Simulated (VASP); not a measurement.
Set up this calculation in VASP 6.6.1, as the native input.

```
Task                    : single point
Functional              : BLYP
Potentials or basis     : VASP PAW PBE potentials, release 64 (B, P)
Cutoff                  : 520 eV
k mesh                  : 5 × 5 × 5, shifted
Occupations             : fermi-dirac, width 0.1 eV
Spin                    : no spin polarisation
Dipole correction       : no
k mesh for the DOS      : 8 × 8 × 8
Occupations for the DOS : tetrahedron
Further INCAR settings  : ALGO = Normal; EDIFF = 1e-06
```

System: BP.

```
CELL_PARAMETERS angstrom
3.96270 0.79890 -0.69891
0.01384 3.49265 -0.22615
-0.12580 0.74925 3.70071
ATOMIC_POSITIONS crystal
B 0.83105 0.06243 0.62789
B 0.40490 0.76525 0.54851
P 0.91394 0.57826 0.20144
P 0.45282 0.21590 0.02928
```

The input as run:

POSCAR

```
BP
1.0
    3.9627000000      0.7988970000     -0.6989120000
    0.0138370000      3.4926530000     -0.2261470000
   -0.1258000000      0.7492450000      3.7007120000
B P
2 2
Direct
    0.8310490000      0.0624250000      0.6278870000
    0.4048980000      0.7652520000      0.5485110000
    0.9139390000      0.5782580000      0.2014440000
    0.4528240000      0.2159030000      0.0292850000
```

INCAR.step1

```
SYSTEM = BP
AGGAC = 1.0
AGGAX = 1.0
ALDAC = 0.0
ALDAX = 1.0
ALGO = Normal
EDIFF = 1E-6
ENCUT = 520
GGA = B5
ISIF = 2
ISMEAR = -1
LASPH = .True.
LCHARG = .True.
LREAL = .False.
LWAVE = .False.
NBANDS = 16
NELM = 80
PREC = Accurate
SIGMA = 0.1
```

KPOINTS.step1

```
Automatic mesh
0
Gamma
  5 5 5
  0 0 0.5
```

INCAR.step2

```
SYSTEM = BP
AGGAC = 1.0
AGGAX = 1.0
ALDAC = 0.0
ALDAX = 1.0
ALGO = Normal
EDIFF = 1E-6
ENCUT = 520
GGA = B5
ICHARG = 11
ISIF = 2
ISMEAR = -5
LASPH = .True.
LCHARG = .False.
LORBIT = 11
LREAL = .False.
LWAVE = .False.
NEDOS = 1001
NELM = 80
PREC = Accurate
SIGMA = 0.1
```

KPOINTS.step2

```
k-points
0
Gamma
  8 8 8
  0 0 0
```

Potentials or basis: VASP PAW PBE potentials, release 64 (B, P).

Run with:

```console
$ cat potpaw_PBE.64/B/POTCAR potpaw_PBE.64/P/POTCAR > POTCAR
$ cp INCAR.step1 INCAR
$ cp KPOINTS.step1 KPOINTS
$ mpirun -np 1 vasp_std > vasp.out
$ cp INCAR.step2 INCAR
$ cp KPOINTS.step2 KPOINTS
$ mpirun -np 1 vasp_std > vasp.out
```

It gave:

```yaml
Valence_electrons_inside_the_program's_atomic_spheres: B 1.50, 1.49; P 2.35, 2.34
```

Caveat: the k points lie up to 0.37 Å⁻¹ apart.

Wall time 3.2 min on 1 thread of Intel Xeon 8259CL, with other jobs on the host, peak memory 0.26 GiB.
